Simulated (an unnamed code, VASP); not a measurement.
## Al: VASP beside the unnamed code

```
Al
1.0
     0.00000    1.99562    1.99562
     1.99562    0.00000    1.99562
     1.99562    1.99562    0.00000
Al
1
Direct
  0.00000 0.00000 0.00000
```

Alike in both runs: functional r2SCAN; k mesh 20 × 20 × 20; occupations methfessel-paxton of order 1, width 0.1 eV; no spin polarisation.

The unnamed code relaxed the structure, and its values are those at the end. VASP's run is a single point on that final structure, the one shown.

|  | VASP | unnamed code |
| --- | --- | --- |
| version | VASP 6.6.1 | unnamed code |
| potentials or method | VASP PAW PBE potentials, release 64 (Al) | scalar-relativistic, plane waves, PAW |
| plane-wave cutoff (eV) | 520 | 500 |
| valence electrons in the cell | 3 | 3 |

VASP gave:

| Property | Result |
| --- | --- |
| gap on the k mesh at the Fermi level (eV) | none |
| pressure (GPa) | -0.3 |

Task: Estimate the unnamed code's values.

Result: gap on the k mesh at the Fermi level (eV): none; pressure (GPa): 0.0.

VASP's potentials were made for PBE, not for r2SCAN. A gap of «none» marks a metal or a gap that the smearing closes.

Cost of the runs:

- unnamed code: 5.9 s of wall time on 4 threads of an Intel Xeon Platinum 8259CL (Skylake/Cascade Lake), started by `dft run input.yaml --threads 4 --pin off --max-ram 14336MiB --backend cpu --events-out ev --progress --plain --runs-dir out`.

Each run was timed once on a shared host, so it is rough. The unnamed code's time covers its whole relaxation, of 5 steps. The unnamed code was a development build. These times show the scale of the cost.
